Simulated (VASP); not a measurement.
Input of a VASP 6.6.1 run:

POSCAR

```
As
1.0
    1.8807968987      1.0858785957      3.5140619945
   -1.8807968987      1.0858785957      3.5140619945
    0.0000000000     -2.1717571915      3.5140619945
As
2
Direct
    0.2260000000      0.2260000000      0.2260000000
    0.7740000000      0.7740000000      0.7740000000
```

INCAR.step1

```
PREC = Accurate
ENCUT = 520
EDIFF = 1E-5
ISMEAR = -1
SIGMA = 0.05
LREAL = False
LASPH = True
NELM = 60
ALGO = Normal
ISIF = 2
LWAVE = True
LCHARG = False
GGA = PE
NBANDS = 12
```

File INCAR.step2:

```
PREC = Accurate
ENCUT = 520
EDIFF = 1E-6
ISMEAR = -1
SIGMA = 0.05
LREAL = False
LASPH = True
NELM = 60
ALGO = Normal
ISIF = 2
LWAVE = False
LCHARG = False
METAGGA = R2SCAN
LHFCALC = True
AEXX = 0.15
LMIXTAU = True
PRECFOCK = Normal
ISTART = 1
NBANDS = 12
```

KPOINTS

```
Automatic mesh
0
Gamma
  5 5 5
```

Potentials or basis: VASP PAW PBE potentials, release 64 (As).

Launch:

```bash
$ cat potpaw_PBE.64/As/POTCAR > POTCAR
$ cp INCAR.step1 INCAR
$ mpirun -np 1 vasp_std > vasp.out
$ cp INCAR.step2 INCAR
$ mpirun -np 1 vasp_std > vasp.out
```

Estimate the pressure.

0.2 GPa.

Estimate the largest force.

0.121 eV/Å.

Stress tensor (GPa, compression positive):
```
 0.39  0.00  0.00
 0.00  0.39  0.00
 0.00  0.00 -0.17
```

Caveat: the PAW data sets were made with another functional, which shifts forces and pressure a little.

Timing: the VASP run behind this (2 atoms in its input) took 8.7 min of wall time on one MPI rank of Intel Xeon 6975P-C (Granite Rapids). The host was shared, so the time is rough.
